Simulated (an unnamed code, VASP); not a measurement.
# AlCu4 in VASP and in the unnamed code

```
Al Cu
1.0
     6.24357    0.00000    0.00000
     0.00000    6.24357    0.00000
     0.00000    0.00000    6.24357
Al Cu
4 16
Direct
  0.44089 0.94089 0.55911
  0.94089 0.55911 0.44089
  0.55911 0.44089 0.94089
  0.05911 0.05911 0.05911
  0.80908 0.30908 0.19092
  0.30908 0.19092 0.80908
  0.19092 0.80908 0.30908
  0.69092 0.69092 0.69092
  0.04876 0.87489 0.69996
  0.30004 0.54876 0.62511
  0.37489 0.80004 0.95124
  0.54876 0.62511 0.30004
  0.80004 0.95124 0.37489
  0.87489 0.69996 0.04876
  0.95124 0.37489 0.80004
  0.69996 0.04876 0.87489
  0.62511 0.30004 0.54876
  0.45124 0.12511 0.19996
  0.19996 0.45124 0.12511
  0.12511 0.19996 0.45124
```

Alike in both runs: task single point; functional PBEsol; k mesh 6 × 6 × 6; occupations gaussian, width 0.05 eV; no spin polarisation.

|  | VASP | unnamed code |
| --- | --- | --- |
| version | VASP 6.6.1 | unnamed code |
| potentials or method | VASP PAW PBE potentials, release 64 (Al, Cu) | scalar-relativistic, plane waves, PAW |
| plane-wave cutoff (eV) | 520 | 500 |
| valence electrons in the cell | 188 | 316 |

VASP gave:

```
gap on the k mesh at the Fermi level (eV) : none
pressure (GPa)                            : -0.7
rms of the force components (eV/Å)        : 0.037
```

Estimate the unnamed code's values.

gap on the k mesh at the Fermi level (eV): none; pressure (GPa): -1.3; rms of the force components (eV/Å): 0.038.

VASP's potentials were made for PBE, not for PBEsol. Atom by atom the forces differ by 0.002 eV/Å (rms over components). A gap of «none» marks a metal or a gap that the smearing closes. VASP's potentials hold 188 valence electrons a cell and the unnamed code's 316, so a difference there can come from the potentials and not from the codes.

Time and hardware:

|  | VASP | unnamed code |
| --- | --- | --- |
| wall time | not given | 204 s |
| run on | 1 core | 4 threads |
| processor | Intel Xeon Platinum 8488C (Sapphire Rapids) | Arm Neoverse N1 |
| launch command | `mpirun -np 1 vasp_std > vasp.out` | `dft run input.yaml --threads 4 --pin off --max-ram 8192MiB --backend cpu --events-out ev --progress --plain --runs-dir out` |

Each run was timed once on a host shared with other jobs, which can slow it. A run may also have computed things that aren't shown. The unnamed code was a development build. These times show the scale of the cost.
